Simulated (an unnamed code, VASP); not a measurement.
**Two plane-wave programs on CrO2**

```xyz
3
Lattice="2.8795 0.0000 0.0000 -1.4397 2.4937 0.0000 0.0000 0.0000 4.5223" Properties=species:S:1:pos:R:3 pbc="T T T"
Cr    0.0000    0.0000    0.0000
O     0.0000    1.6625    3.5692
O     1.4397    0.8312    0.9531
```

Alike in both runs: functional PBE; dispersion D3(BJ); k mesh 6 × 6 × 4; occupations gaussian, width 0.1 eV; collinear spin.

The unnamed code relaxed the structure, and its values are those at the end. VASP's run is a single point on that final structure, the one shown.

```csv
,VASP,unnamed code
version,VASP 6.6.1,unnamed code
potentials or method,"VASP PAW PBE potentials, release 64 (Cr_pv, O)","scalar-relativistic, plane waves, PAW"
plane-wave cutoff (eV),520,420
valence electrons in the cell,24,26
```

The unnamed code gave:

| Property | Result |
| --- | --- |
| gap on the k mesh at the Fermi level (eV) | none |
| pressure (GPa) | -0.1 |
| rms of the force components (eV/Å) | 0.002 |
| net moment per atom (μB) | 0.67 |
| size of the moment on the site where the two differ most (μB) | 1.74 |

Q: Estimate VASP's values.

A: gap on the k mesh at the Fermi level (eV): none; pressure (GPa): 0.6; rms of the force components (eV/Å): 0.032; net moment per atom (μB): 0.67; size of the moment on the site where the two differ most (μB): 2.07.

Site moments also hang on the region over which each program counts them. A gap of «none» marks a metal or a gap that the smearing closes. VASP's potentials hold 24 valence electrons a cell and the unnamed code's 26, so a difference there can come from the potentials and not from the codes.

The k mesh is coarse, so the values compare programs but aren't converged.

Run times:

|  | unnamed code | VASP |
| --- | --- | --- |
| wall time | 17 s | not given |
| run on | 1 thread | 1 core |
| processor | Intel Xeon Platinum 8259CL (Skylake/Cascade Lake) | Intel Xeon Platinum 8259CL (Skylake/Cascade Lake) |
| launch command | `dft run input.yaml --threads 1 --pin off --max-ram 2048MiB --backend cpu --events-out ev --progress --plain --runs-dir out` | `mpirun -np 1 vasp_std > vasp.out` |

Each time is that of a single run on a host shared with other jobs, which can slow it. The unnamed code's time covers its whole relaxation, of 6 steps. The unnamed code was a development build.
